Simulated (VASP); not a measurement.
# Al4As4H (a cell with a defect) in VASP: relaxation of the atoms with PBE

Aim: the relaxation of the atoms of Al4As4H (a cell with a defect) with PBE.

Program: VASP 6.6.1. These are calculated values, not measurements. Logs are shortened: lines on timing, memory, paths and dates and some standing lists are left out, and cuts for length are marked.

**1. The cell of the first run**

The cell holds a defect, 9 atoms: a = 5.728 Å, b = 5.728 Å, c = 5.728 Å, α = 90.00°, β = 90.00°, γ = 90.00°.

**2. Relaxation of the atoms, PBE, collinear spin**

File INCAR:

```
SYSTEM = Al4As4H
PREC = Accurate
ENCUT = 520
EDIFF = 1E-6
ISMEAR = 0
SIGMA = 0.01
LREAL = .False.
LASPH = .True.
NELM = 150
ALGO = Normal
ISIF = 2
LWAVE = .False.
LCHARG = .False.
ISPIN = 2
MAGMOM = 0.125 0.125 0.125 0.125 0.125 0.125 0 0.125 0.125
LORBIT = 11
GGA = PE
IBRION = 2
NSW = 65
EDIFFG = -0.025
```

File KPOINTS:

```
Automatic mesh
0
Gamma
  3 3 3
  0 0 0
```

File POSCAR:

```
Al4As4H
1.0
    0.0000000000      5.7279123196      0.0000000000
    0.0000000000      0.0000000000     -5.7279123196
   -5.7279123196      0.0000000000      0.0000000000
Al As H
4 4 1
Direct
    0.5000000000      1.0000000000      0.5000000000
    0.0000000000      1.0000000000      0.0000000000
    0.5000000000      0.5000000000      0.0000000000
    0.0000000000      0.5000000000      0.5000000000
    0.7500000000      0.7500000000      0.7500000000
    0.2500000000      0.7500000000      0.2500000000
    0.7500000000      0.2500000000      0.2500000000
    0.2500000000      0.2500000000      0.7500000000
    0.2500000000      0.7500000000      0.7500000000
```

Potentials or basis: VASP PAW PBE potentials, release 64 (Al, As, H).

On the command line:

```sh
$ cat potpaw_PBE.64/Al/POTCAR potpaw_PBE.64/As/POTCAR potpaw_PBE.64/H/POTCAR > POTCAR
$ mpirun -np 1 vasp_std > vasp.out
```

OUTCAR:

```text
SYSTEM = Al4As4H
   PREC = Accurate
   ENCUT = 520
   EDIFF = 1E-6
   ISMEAR = 0
   LREAL = .False.
   LASPH = .True.
   NELM = 150
   ISIF = 2
   ISPIN = 2
   LORBIT = 11
   GGA = PE
   IBRION = 2
   NSW = 65
   EDIFFG = -0.025

 ion  position               nearest neighbor table
   1  0.500  0.000  0.500-   5 2.48   6 2.48   7 2.48   8 2.48
   2  0.000  0.000  0.000-   5 2.48   6 2.48   7 2.48   8 2.48
   3  0.500  0.500  0.000-   5 2.48   6 2.48   7 2.48   8 2.48
   4  0.000  0.500  0.500-   5 2.48   6 2.48   7 2.48   8 2.48
   5  0.750  0.750  0.750-   1 2.48   2 2.48   3 2.48   4 2.48
   6  0.250  0.750  0.250-   1 2.48   2 2.48   3 2.48   4 2.48
   7  0.750  0.250  0.250-   1 2.48   2 2.48   3 2.48   4 2.48
   8  0.250  0.250  0.750-   1 2.48   2 2.48   3 2.48   4 2.48
   9  0.250  0.750  0.750-

  LATTYP: Found a simple cubic cell.
 ALAT       =     5.7279123196

  Lattice vectors:

 A1 = (   0.0000000000,   5.7279123196,   0.0000000000)
 A2 = (   0.0000000000,   0.0000000000,  -5.7279123196)
 A3 = (  -5.7279123196,   0.0000000000,   0.0000000000)

Analysis of symmetry for initial positions (statically):
=====================================================================
 Subroutine PRICEL returns:
 Original cell was already a primitive cell.

 Routine SETGRP: Setting up the symmetry group for a
 simple cubic supercell.

 Subroutine GETGRP returns: Found 24 space group operations
 (whereof  6 operations were pure point group operations)
 out of a pool of 48 trial point group operations.

The static configuration has the point symmetry C_3v.
 The point group associated with its full space group is T_d .

Analysis of symmetry for dynamics (positions and initial velocities):
=====================================================================
 Subroutine PRICEL returns:
 Original cell was already a primitive cell.

 Routine SETGRP: Setting up the symmetry group for a
 simple cubic supercell.

 Subroutine GETGRP returns: Found 24 space group operations
 (whereof  6 operations were pure point group operations)
 out of a pool of 48 trial point group operations.

The dynamic configuration has the point symmetry C_3v.
 The point group associated with its full space group is T_d .

Analysis of structural, dynamic, and magnetic symmetry:
=====================================================================
 Subroutine PRICEL returns:
 Original cell was already a primitive cell.

 Routine SETGRP: Setting up the symmetry group for a
 simple cubic supercell.

 Subroutine GETGRP returns: Found 24 space group operations
 (whereof  6 operations were pure point group operations)
 out of a pool of 48 trial point group operations.

The overall configuration has the point symmetry C_3v.
 The point group associated with its full space group is T_d .

 Subroutine INISYM returns: Found 24 space group operations
 (whereof  6 operations are pure point group operations),
 and found     1 'primitive' translations

----------------------------------------------------------------------------------------

                                     Primitive cell

  volume of cell :     187.9270

  direct lattice vectors                    reciprocal lattice vectors
     0.000000000  5.727912320  0.000000000     0.000000000  0.174583678  0.000000000
     0.000000000  0.000000000 -5.727912320     0.000000000  0.000000000 -0.174583678
    -5.727912320  0.000000000  0.000000000    -0.174583678  0.000000000  0.000000000

  length of vectors
     5.727912320  5.727912320  5.727912320     0.174583678  0.174583678  0.174583678

  position of ions in fractional coordinates (direct lattice)
     0.500000000  0.000000000  0.500000000
     0.000000000  0.000000000  0.000000000
     0.500000000  0.500000000  0.000000000
     0.000000000  0.500000000  0.500000000
     0.750000000  0.750000000  0.750000000
     0.250000000  0.750000000  0.250000000
     0.750000000  0.250000000  0.250000000
     0.250000000  0.250000000  0.750000000
     0.250000000  0.750000000  0.750000000

  ion indices of the primitive-cell ions
   primitive index   ion index
                 1           1
                 2           2
                 3           3
                 4           4
                 5           5
                 6           6
                 7           7
                 8           8
                 9           9

----------------------------------------------------------------------------------------

 KPOINTS: Automatic mesh

Automatic generation of k-mesh.
 Grid dimensions read from file:
 generate k-points for:    3    3    3

 Generating k-lattice:

  Cartesian coordinates                     Fractional coordinates (reciprocal lattice)
     0.000000000  0.058194559  0.000000000     0.333333333  0.000000000  0.000000000
     0.000000000  0.000000000 -0.058194559     0.000000000  0.333333333  0.000000000
    -0.058194559  0.000000000  0.000000000     0.000000000  0.000000000  0.333333333

  Length of vectors
     0.058194559  0.058194559  0.058194559

  Shift w.r.t. Gamma in fractional coordinates (k-lattice)
     0.000000000  0.000000000  0.000000000

 Subroutine IBZKPT returns following result:
 ===========================================

 Found      4 irreducible k-points:

 Following reciprocal coordinates:
            Coordinates               Weight
  0.000000  0.000000  0.000000      1.000000
  0.333333  0.000000  0.000000      6.000000
  0.333333  0.333333  0.000000     12.000000
  0.333333  0.333333  0.333333      8.000000
   k-points           NKPTS =      4   k-points in BZ     NKDIM =      4   number of bands    NBANDS=     22
   number of dos      NEDOS =    301   number of ions     NIONS =      9
   total plane-waves  NPLWV = 110592
   dimension x,y,z NGX =    48 NGY =   48 NGZ =   48
   dimension x,y,z NGXF=    96 NGYF=   96 NGZF=   96
   ions per type =               4   4   1
   NGX,Y,Z   is equivalent  to a cutoff of  13.93, 13.93, 13.93 a.u.
   NGXF,Y,Z  is equivalent  to a cutoff of  27.86, 27.86, 27.86 a.u.
 SYSTEM =  Al4As4H
   PREC   = accura    normal or accurate (medium, high low for compatibility)
   ISTART =      0    job   : 0-new  1-cont  2-samecut
   ICHARG =      2    charge: 1-file 2-atom 10-const
   ISPIN  =      2    spin polarized calculation?
   LNONCOLLINEAR =      F non collinear calculations
   LSORBIT =      F    spin-orbit coupling
   LASPH  =      T    aspherical Exc in radial PAW
   ENCUT  =  520.0 eV  38.22 Ry    6.18 a.u.  10.65 10.65 10.65*2*pi/ulx,y,z
   NELM   =    150;   NELMIN=  2; NELMDL= -5     # of ELM steps
   EDIFF  = 0.1E-05   stopping-criterion for ELM
   LREAL  =      F    real-space projection
   EDIFFG = -.3E-01   stopping-criterion for IOM
   NSW    =     65    number of steps for IOM
   IBRION =      2    ionic relax: 0-MD 1-quasi-New 2-CG
   NFREE  =      1    steps in history (QN), initial steepest desc. (CG)
   ISIF   =      2    stress and relaxation
   ISYM   =      2    0-nonsym 1-usesym 2-fastsym
   POTIM  = 0.5000    time-step for ionic-motion
   TEBEG  =    0.0;   TEEND  =   0.0 temperature during run
   PSTRESS=    0.0 pullay stress
   NELECT =      33.0000    total number of electrons
   NUPDOWN=      -1.0000    fix difference up-down
   EMIN   =  10.00;   EMAX   =-10.00  energy-range for DOS
   EFERMI =   0.00;   METHOD = LEGACY
   ISMEAR =     0;   SIGMA  =   0.01  broadening in eV -4-tet -1-fermi 0-gaus
   EFERMI_NEDOS =   21; number of points for ismear=-14 and -15
   IALGO  =     38    algorithm
   IMIX   =      4    mixing-type and parameters
     AMIX     =   0.40;   BMIX     =  1.00
     AMIX_MAG =   1.60;   BMIX_MAG =  1.00
  volume/ion in A,a.u.               =      20.88       140.91
  Fermi-wavevector in a.u.,A,eV,Ry     =   0.916748  1.732402 11.434692  0.840426
  Thomas-Fermi vector in A             =   2.041638
   LORBIT       =     11    0 simple, 1 ext, 2 COOP (PROOUT), +10 PAW based schemes
   GGA     = PE    functional components
   LHFCALC =     F    Hartree Fock is set to
   AEXX    =    0.0000 exact exchange contribution
   IVDW    =     0    specifies the selected vdW correction
   LEPSILON=     F    determine dielectric tensor
   LRPA    =     F    only Hartree local field effects (RPA)
 conjugate gradient relaxation of ions
 spin polarized calculation
 Gauss-broadening in eV      SIGMA  =   0.01
  energy-cutoff  :      520.00
  volume of cell :      187.93
 maximum number of plane-waves:      5061
 NGX is ok and might be reduce to    42

--------------------------------------- Ionic step        1  -------------------------------------------

 number of electron      33.0000003 magnetization       0.9995886

 Free energy of the ion-electron system (eV)
  ---------------------------------------------------
  ext. energy  EPLUGINS =         0.00000000
  ---------------------------------------------------
  free energy    TOTEN  =       -38.93481899 eV

  energy without entropy =      -38.93453332  energy(sigma->0) =      -38.93467616

------------------------ aborting loop because EDIFF is reached ----------------------------------------

  FORCE on cell =-STRESS in cart. coord.  units (eV):
  Direction    XX          YY          ZZ          XY          YZ          ZX
  --------------------------------------------------------------------------------------
  -------------------------------------------------------------------------------------
  Total        0.4794380      0.4794380      0.4794380      0.0000000      0.0000000     -0.0000000
  in kB        4.0874641      4.0874641      4.0874641      0.0000000      0.0000000     -0.0000000
  external PRESSURE =       4.0874641 kB  Pullay stress =       0.0000000 kB
[... 114 lines left out ...]
  energy  without entropy=      -38.9513079130  energy(sigma->0) =      -38.95165311

--------------------------------------- Ionic step        4  -------------------------------------------

 number of electron      33.0000003 magnetization       0.7829446

 Free energy of the ion-electron system (eV)
  ---------------------------------------------------
  ext. energy  EPLUGINS =         0.00000000
  ---------------------------------------------------
  free energy    TOTEN  =       -38.95315635 eV

  energy without entropy =      -38.95271902  energy(sigma->0) =      -38.95293769

 E-fermi :   3.5807     XC(G=0):  -9.0327

 val. band max:        3.5740806801   @ k =   0.3333   0.0000   0.0000
 cond. band min:       3.5957590868   @ k =   0.0000   0.0000   0.0000
 fundamental gap:      0.0216784067
 Fermi energy:         3.5806908801

 spin component 1

 k-point     1 :       0.0000    0.0000    0.0000
  band No.  band energies     occupation
      1      -8.1649      1.00000
      2      -6.3007      1.00000
      3      -6.3007      1.00000
      4      -6.1239      1.00000
      5      -1.7263      1.00000
      6      -1.7263      1.00000
[... 73 lines left out ...]
      5      -2.5559      1.00000
      6      -1.4659      1.00000
[... 14 lines left out ...]
     21       7.2781      0.00000
     22       8.1838      0.00000
 Fermi energy:         3.5806908801

 spin component 2

 k-point     1 :       0.0000    0.0000    0.0000
  band No.  band energies     occupation
      1      -8.0930      1.00000
      2      -6.2459      1.00000
      3      -6.2459      1.00000
      4      -6.0664      1.00000
      5      -1.6798      1.00000
      6      -1.6798      1.00000
[... 125 lines left out ...]
  FREE ENERGIE OF THE ION-ELECTRON SYSTEM (eV)
  ---------------------------------------------------
  free  energy   TOTEN  =       -38.9531563518 eV

  energy  without entropy=      -38.9527190201  energy(sigma->0) =      -38.95293769

 reached required accuracy - stopping structural energy minimisation

 total charge

# of ion       s       p       d       tot
------------------------------------------
    1        0.402   0.354   0.000   0.756
    2        0.402   0.354   0.000   0.756
    3        0.402   0.354   0.000   0.756
    4        0.402   0.354   0.000   0.756
    5        1.201   1.649   0.027   2.876
    6        1.201   1.649   0.027   2.876
    7        1.202   1.614   0.021   2.836
    8        1.201   1.649   0.027   2.876
    9        0.434   0.006   0.000   0.440
--------------------------------------------------
tot          6.847   7.982   0.101  14.929

 magnetization (x)

# of ion       s       p       d       tot
------------------------------------------
    1        0.005   0.002   0.000   0.006
    2        0.005   0.002   0.000   0.006
    3        0.005   0.002   0.000   0.006
    4        0.005   0.002   0.000   0.006
    5        0.002   0.035   0.001   0.038
    6        0.002   0.035   0.001   0.038
    7        0.003   0.027  -0.000   0.030
    8        0.002   0.035   0.001   0.038
    9        0.190   0.001   0.000   0.191
--------------------------------------------------
tot          0.219   0.139   0.004   0.362
```

Wall time 6.3 min (1 thread of Intel Xeon 8259CL, shared host); peak memory 0.41 GiB.

Results:

| Quantity | Value |
| --- | --- |
| Free energy | -38.9532 eV |
| Energy gained by relaxing | 2.0 meV/atom |
| Ionic steps | 4 |
| Pressure after relaxing | 0.4 GPa |
| Largest force after relaxing | 0.012 eV/Å |
| Net moment | 0.78 μB per cell |
| Site moments | Al +0.01; As +0.04, +0.03 (each value once); H +0.19 μB |
| Valence electrons inside the program's atomic spheres | Al 0.76; As 2.88, 2.84 (each value once); H 0.44 |

Forces in eV/Å, atoms in the order of the input:
```
Al  -0.007 -0.007  0.007
Al   0.007  0.007  0.007
Al   0.007 -0.007 -0.007
Al  -0.007  0.007 -0.007
As   0.000  0.000  0.000
As   0.000  0.000  0.000
As   0.000  0.000  0.000
As   0.000  0.000  0.000
H    0.000  0.000  0.000
```

Step by step:
```
step  energy change (eV)  largest force (eV/Å)  pressure (GPa)
   1              0.0000                0.3175            0.41
   2             -0.0136                0.1283            0.42
   3             -0.0172                0.0798            0.39
   4             -0.0183                0.0119            0.35
```

Final structure:
```
Al As H
1.0
     0.00000    5.72791    0.00000
     0.00000    0.00000   -5.72791
    -5.72791    0.00000    0.00000
Al As H
4 4 1
Direct
  0.49531 0.99531 0.50469
  0.00469 0.99531 0.99531
  0.49531 0.50469 0.99531
  0.00469 0.50469 0.50469
  0.75000 0.75000 0.75000
  0.25000 0.75000 0.25000
  0.75000 0.25000 0.25000
  0.25000 0.25000 0.75000
  0.25000 0.75000 0.75000
```

Levels at points of the mesh, in eV from the Fermi level:
Spin up:
```csv
k point,band 15,band 16,band 17,band 18,band 19,band 20
"(0.00, 0.00, 0.00)",0.02,0.02,0.02,1.65,1.65,1.82
```
Spin down:
```tsv
k point	band 14	band 15	band 16	band 17	band 18	band 19
(0.00, 0.00, 0.00)	-2.00	0.07	0.07	0.07	1.67	1.67
```

Caveat: the k points lie up to 0.37 Å⁻¹ apart; a moment this small can come from the mesh or the smearing.
